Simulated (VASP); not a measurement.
# Fe3I (Pm-3m) in VASP: single point with PBE

Aim: the single point of Fe3I with PBE.

Program: VASP 6.6.1. These are calculated values, not measurements. Logs are shortened: lines on timing, memory, paths and dates and some standing lists are left out, and cuts for length are marked.

### Step 1. The cell of the first run

It takes space group Pm-3m (No. 221, cubic). The conventional cell has a = 4.243 Å, b = 4.243 Å, c = 4.243 Å, α = 90.00°, β = 90.00°, γ = 90.00°. Within 4.0 Å of Fe (site symmetry 4/mmm) lie 8 Fe at 3.00 Å and 4 I at 3.00 Å. Within 4.0 Å of I (site symmetry m-3m) lie 12 Fe at 3.00 Å.

### Step 2. Single point, PBE

The input, INCAR:

```
SYSTEM = Fe3I
PREC = Accurate ; ENCUT = 600
EDIFF = 1E-6 ; ISMEAR = -1
SIGMA = 0.1 ; LREAL = .FALSE.
LASPH = .TRUE. ; NELM = 120
ALGO = Normal ; ISIF = 2
LWAVE = .FALSE. ; LCHARG = .TRUE.
GGA = PE ; LELF = .TRUE.
LVHAR = .TRUE. ; NBANDS = 24
GGA_COMPAT = .FALSE.
```

The input, KPOINTS:

```
regular mesh
0
G
  8 8 8
  0 0 0
```

The input, POSCAR:

```
Fe3I
1.0
    4.2426890000      0.0000000000      0.0000000000
    0.0000000000      4.2426890000      0.0000000000
    0.0000000000      0.0000000000      4.2426890000
Fe I
3 1
Direct
    0.0000000000      0.5000000000      0.5000000000
    0.5000000000      0.0000000000      0.5000000000
    0.5000000000      0.5000000000      0.0000000000
    0.0000000000      0.0000000000      0.0000000000
```

Potentials or basis: VASP PAW PBE potentials, release 64 (Fe, I).

Command:

```console
$ cat potpaw_PBE.64/Fe/POTCAR potpaw_PBE.64/I/POTCAR > POTCAR
$ mpirun -np 1 vasp_std > vasp.out
```

OUTCAR:

```text
SYSTEM = Fe3I
   PREC = Accurate
   ENCUT = 600
   EDIFF = 1E-6
   ISMEAR = -1
   LREAL = .FALSE.
   LASPH = .TRUE.
   NELM = 120
   ISIF = 2
   GGA = PE

 ion  position               nearest neighbor table
   1  0.000  0.500  0.500-   2 3.00   3 3.00   4 3.00   3 3.00   4 3.00   2 3.00   4 3.00   4 3.00
                             2 3.00   3 3.00   3 3.00   2 3.00
   2  0.500  0.000  0.500-   1 3.00   3 3.00   4 3.00   3 3.00   4 3.00   1 3.00   3 3.00   3 3.00
                             1 3.00   4 3.00   4 3.00   1 3.00
   3  0.500  0.500  0.000-   1 3.00   2 3.00   4 3.00   1 3.00   2 3.00   2 3.00   4 3.00   2 3.00
                             1 3.00   4 3.00   1 3.00   4 3.00
   4  0.000  0.000  0.000-   1 3.00   2 3.00   3 3.00   1 3.00   2 3.00   1 3.00   3 3.00   1 3.00
                             2 3.00   3 3.00   2 3.00   3 3.00

  LATTYP: Found a simple cubic cell.
 ALAT       =     4.2426890000

  Lattice vectors:

 A1 = (   4.2426890000,   0.0000000000,   0.0000000000)
 A2 = (   0.0000000000,   4.2426890000,   0.0000000000)
 A3 = (   0.0000000000,   0.0000000000,   4.2426890000)

Analysis of symmetry for initial positions (statically):
=====================================================================
 Subroutine PRICEL returns:
 Original cell was already a primitive cell.

 Routine SETGRP: Setting up the symmetry group for a
 simple cubic supercell.

 Subroutine GETGRP returns: Found 48 space group operations
 (whereof 48 operations were pure point group operations)
 out of a pool of 48 trial point group operations.

The static configuration has the point symmetry O_h .

Analysis of symmetry for dynamics (positions and initial velocities):
=====================================================================
 Subroutine PRICEL returns:
 Original cell was already a primitive cell.

 Routine SETGRP: Setting up the symmetry group for a
 simple cubic supercell.

 Subroutine GETGRP returns: Found 48 space group operations
 (whereof 48 operations were pure point group operations)
 out of a pool of 48 trial point group operations.

The dynamic configuration has the point symmetry O_h .

 Subroutine INISYM returns: Found 48 space group operations
 (whereof 48 operations are pure point group operations),
 and found     1 'primitive' translations

----------------------------------------------------------------------------------------

                                     Primitive cell

  volume of cell :      76.3701

  direct lattice vectors                    reciprocal lattice vectors
     4.242689000  0.000000000  0.000000000     0.235699576  0.000000000  0.000000000
     0.000000000  4.242689000  0.000000000     0.000000000  0.235699576  0.000000000
     0.000000000  0.000000000  4.242689000     0.000000000  0.000000000  0.235699576

  length of vectors
     4.242689000  4.242689000  4.242689000     0.235699576  0.235699576  0.235699576

  position of ions in fractional coordinates (direct lattice)
     0.000000000  0.500000000  0.500000000
     0.500000000  0.000000000  0.500000000
     0.500000000  0.500000000  0.000000000
     0.000000000  0.000000000  0.000000000

  ion indices of the primitive-cell ions
   primitive index   ion index
                 1           1
                 2           2
                 3           3
                 4           4

----------------------------------------------------------------------------------------

 KPOINTS: regular mesh

Automatic generation of k-mesh.
 Grid dimensions read from file:
 generate k-points for:    8    8    8

 Generating k-lattice:

  Cartesian coordinates                     Fractional coordinates (reciprocal lattice)
     0.029462447  0.000000000  0.000000000     0.125000000  0.000000000  0.000000000
     0.000000000  0.029462447  0.000000000     0.000000000  0.125000000  0.000000000
     0.000000000  0.000000000  0.029462447     0.000000000  0.000000000  0.125000000

  Length of vectors
     0.029462447  0.029462447  0.029462447

  Shift w.r.t. Gamma in fractional coordinates (k-lattice)
     0.000000000  0.000000000  0.000000000

 Subroutine IBZKPT returns following result:
 ===========================================

 Found     35 irreducible k-points:

 Following reciprocal coordinates:
            Coordinates               Weight
  0.000000  0.000000  0.000000      1.000000
  0.125000  0.000000  0.000000      6.000000
  0.250000  0.000000  0.000000      6.000000
  0.375000  0.000000  0.000000      6.000000
  0.500000  0.000000  0.000000      3.000000
  0.125000  0.125000  0.000000     12.000000
[... 16 lines left out ...]
  0.375000  0.375000  0.125000     24.000000
  0.500000  0.375000  0.125000     24.000000
 [... further k-points ...]
   k-points           NKPTS =     35   k-points in BZ     NKDIM =     35   number of bands    NBANDS=     24
   number of dos      NEDOS =    301   number of ions     NIONS =      4
   total plane-waves  NPLWV =  46656
   dimension x,y,z NGX =    36 NGY =   36 NGZ =   36
   dimension x,y,z NGXF=    72 NGYF=   72 NGZF=   72
   ions per type =               3   1
   NGX,Y,Z   is equivalent  to a cutoff of  14.11, 14.11, 14.11 a.u.
   NGXF,Y,Z  is equivalent  to a cutoff of  28.21, 28.21, 28.21 a.u.
 SYSTEM =  Fe3I
   PREC   = accura    normal or accurate (medium, high low for compatibility)
   ISTART =      0    job   : 0-new  1-cont  2-samecut
   ICHARG =      2    charge: 1-file 2-atom 10-const
   ISPIN  =      1    spin polarized calculation?
   LNONCOLLINEAR =      F non collinear calculations
   LSORBIT =      F    spin-orbit coupling
   LASPH  =      T    aspherical Exc in radial PAW
   ENCUT  =  600.0 eV  44.10 Ry    6.64 a.u.   8.47  8.47  8.47*2*pi/ulx,y,z
   NELM   =    120;   NELMIN=  2; NELMDL= -5     # of ELM steps
   EDIFF  = 0.1E-05   stopping-criterion for ELM
   LREAL  =      F    real-space projection
   EDIFFG = 0.1E-04   stopping-criterion for IOM
   NSW    =      0    number of steps for IOM
   IBRION =     -1    ionic relax: 0-MD 1-quasi-New 2-CG
   NFREE  =      0    steps in history (QN), initial steepest desc. (CG)
   ISIF   =      2    stress and relaxation
   ISYM   =      2    0-nonsym 1-usesym 2-fastsym
   POTIM  = 0.5000    time-step for ionic-motion
   TEBEG  =    0.0;   TEEND  =   0.0 temperature during run
   PSTRESS=    0.0 pullay stress
   NELECT =      31.0000    total number of electrons
   NUPDOWN=      -1.0000    fix difference up-down
   EMIN   =  10.00;   EMAX   =-10.00  energy-range for DOS
   EFERMI =   0.00;   METHOD = LEGACY
   ISMEAR =    -1;   SIGMA  =   0.10  broadening in eV -4-tet -1-fermi 0-gaus
   EFERMI_NEDOS =   21; number of points for ismear=-14 and -15
   IALGO  =     38    algorithm
   IMIX   =      4    mixing-type and parameters
     AMIX     =   0.40;   BMIX     =  1.00
     AMIX_MAG =   1.60;   BMIX_MAG =  1.00
  volume/ion in A,a.u.               =      19.09       128.84
  Fermi-wavevector in a.u.,A,eV,Ry     =   1.212144  2.290620 19.990944  1.469293
  Thomas-Fermi vector in A             =   2.347637
   LORBIT       =      0    0 simple, 1 ext, 2 COOP (PROOUT), +10 PAW based schemes
   GGA     = PE    functional components
   LHFCALC =     F    Hartree Fock is set to
   AEXX    =    0.0000 exact exchange contribution
   IVDW    =     0    specifies the selected vdW correction
   LEPSILON=     F    determine dielectric tensor
   LRPA    =     F    only Hartree local field effects (RPA)
 non-spin polarized calculation
  energy-cutoff  :      600.00
  volume of cell :       76.37
 maximum number of plane-waves:      2564
 NGX is ok and might be reduce to    36

 number of electron      31.0000025 magnetization

 Free energy of the ion-electron system (eV)
  ---------------------------------------------------
  ext. energy  EPLUGINS =         0.00000000
  ---------------------------------------------------
  free energy    TOTEN  =       -19.38717937 eV

  energy without entropy =      -18.93342455  energy(sigma->0) =      -19.16030196

 E-fermi :   5.3600     XC(G=0): -10.8902

 val. band max:        5.3577462024   @ k =   0.3750   0.0000   0.0000
 cond. band min:       5.3691506036   @ k =   0.2500   0.1250   0.1250
 fundamental gap:      0.0114044011
 Fermi energy:         5.3600460466

 k-point     1 :       0.0000    0.0000    0.0000
  band No.  band energies     occupation
      1      -9.6655      2.00000
      2       1.0617      2.00000
      3       1.0617      2.00000
      4       1.0617      2.00000
      5       1.7507      2.00000
      6       3.2249      2.00000
[... 16 lines left out ...]
     23      10.6379      0.00000
     24      10.6379      0.00000

 k-point     2 :       0.1250    0.0000    0.0000
  band No.  band energies     occupation
      1      -9.6244      2.00000
      2       0.2771      2.00000
      3       1.0253      2.00000
      4       1.0253      2.00000
      5       2.1478      2.00000
      6       3.3138      2.00000
[... 16 lines left out ...]
     23      10.4935      0.00000
     24      10.4935      0.00000

 k-point     3 :       0.2500    0.0000    0.0000
  band No.  band energies     occupation
      1      -9.5206      2.00000
      2      -0.7344      2.00000
      3       0.9443      2.00000
      4       0.9443      2.00000
      5       2.5773      2.00000
      6       3.5590      2.00000
[... 16 lines left out ...]
     23       9.9407      0.00000
     24       9.9407      0.00000
[... 514 lines left out ...]
 k-point    23 :       0.3750    0.3750    0.1250
  band No.  band energies     occupation
      1      -9.1874      2.00000
      2      -0.9313      2.00000
      3      -0.7144      2.00000
      4       0.6077      2.00000
      5       3.2275      2.00000
      6       3.8915      2.00000
[... 16 lines left out ...]
     23       9.1569      0.00000
     24      11.0722      0.00000

 k-point    24 :       0.5000    0.3750    0.1250
  band No.  band energies     occupation
      1      -9.1525      2.00000
      2      -1.0339      2.00000
      3      -0.7066      2.00000
      4       0.6208      2.00000
      5       3.1440      2.00000
      6       3.9708      2.00000
[... 16 lines left out ...]
     23       9.3817      0.00000
     24      11.2030      0.00000

 [... further k-points ...]

------------------------ aborting loop because EDIFF is reached ----------------------------------------

  FORCE on cell =-STRESS in cart. coord.  units (eV):
  Direction    XX          YY          ZZ          XY          YZ          ZX
  --------------------------------------------------------------------------------------
  -------------------------------------------------------------------------------------
  Total      -11.9969265    -11.9969265    -11.9969265     -0.0000000     -0.0000000      0.0000000
  in kB     -251.6847981   -251.6847981   -251.6847981     -0.0000000     -0.0000000      0.0000000
  external PRESSURE =    -251.6847981 kB  Pullay stress =       0.0000000 kB

 VOLUME and BASIS-vectors are now :
 -----------------------------------------------------------------------------
  energy-cutoff  :      600.00
  volume of cell :       76.37
      direct lattice vectors                 reciprocal lattice vectors
     4.242689000  0.000000000  0.000000000     0.235699576  0.000000000  0.000000000
     0.000000000  4.242689000  0.000000000     0.000000000  0.235699576  0.000000000
     0.000000000  0.000000000  4.242689000     0.000000000  0.000000000  0.235699576

 POSITION                                       TOTAL-FORCE (eV/Angst)
 -----------------------------------------------------------------------------------
      0.00000      2.12134      2.12134         0.000000      0.000000      0.000000
      2.12134      0.00000      2.12134         0.000000      0.000000      0.000000
      2.12134      2.12134      0.00000         0.000000      0.000000      0.000000
      0.00000      0.00000      0.00000         0.000000      0.000000      0.000000
 -----------------------------------------------------------------------------------
    total drift:                                0.000000      0.000000      0.000000

  FREE ENERGIE OF THE ION-ELECTRON SYSTEM (eV)
  ---------------------------------------------------
  free  energy   TOTEN  =       -19.3871793744 eV

  energy  without entropy=      -18.9334245483  energy(sigma->0) =      -19.16030196
```

Run time: 64 s. Hardware: 1 thread of Intel Xeon 8481C, shared host; peak memory 0.25 GiB.

What came out:

* Free energy: -19.3872 eV
* Pressure: -25.2 GPa
* Band gap on the k mesh: zero (an odd number of electrons rules out a gap without spin polarisation)

Caveat: the cell stands under tension; spin-orbit coupling is left out, which moves the levels of the heavy elements; the run has no spin polarisation. Spin polarisation is off, so any magnetic state and its effect on volume and gap are missing.
